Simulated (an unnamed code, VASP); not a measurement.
## Two plane-wave programs on W

```
CELL_PARAMETERS angstrom
-1.56897 1.56897 1.56897
1.56897 -1.56897 1.56897
1.56897 1.56897 -1.56897
ATOMIC_POSITIONS crystal
W 0.00000 0.00000 0.00000
```

Alike in both runs: functional LDA; k mesh 8 × 8 × 8; occupations gaussian, width 0.1 eV; no spin polarisation.

The unnamed code relaxed the structure, and its values are those at the end. VASP's run is a single point on that final structure, the one shown.

```csv
,VASP,unnamed code
version,VASP 6.6.1,unnamed code
potentials or method,"VASP PAW LDA potentials, release 64 (W_sv), cutoff 500 eV","scalar-relativistic, plane waves, PAW"
valence electrons in the cell,14,14
```

|  | VASP | unnamed code | unnamed code less VASP |
| --- | --- | --- | --- |
| gap on the k mesh at the Fermi level (eV) | none | none | - |
| pressure (GPa) | 1.9 | 0.0 | -1.90 |

LDA's correlation is that of Perdew and Zunger in VASP and of Perdew and Wang (1992) in the unnamed code. A gap of «none» marks a metal or a gap that the smearing closes.

Neither program's run includes spin-orbit coupling.

Time and hardware:

- unnamed code: 2.6 s of wall time on 1 thread of an Arm Neoverse V1, started by `dft run input.yaml --threads 1 --pin off --max-ram 2048MiB --backend cpu --events-out ev --progress --plain --runs-dir out`.

Each time is that of a single run on a shared host, so it is rough. The unnamed code's time covers its whole relaxation, of 5 steps. The unnamed code was a development build. These times show the scale of the cost.
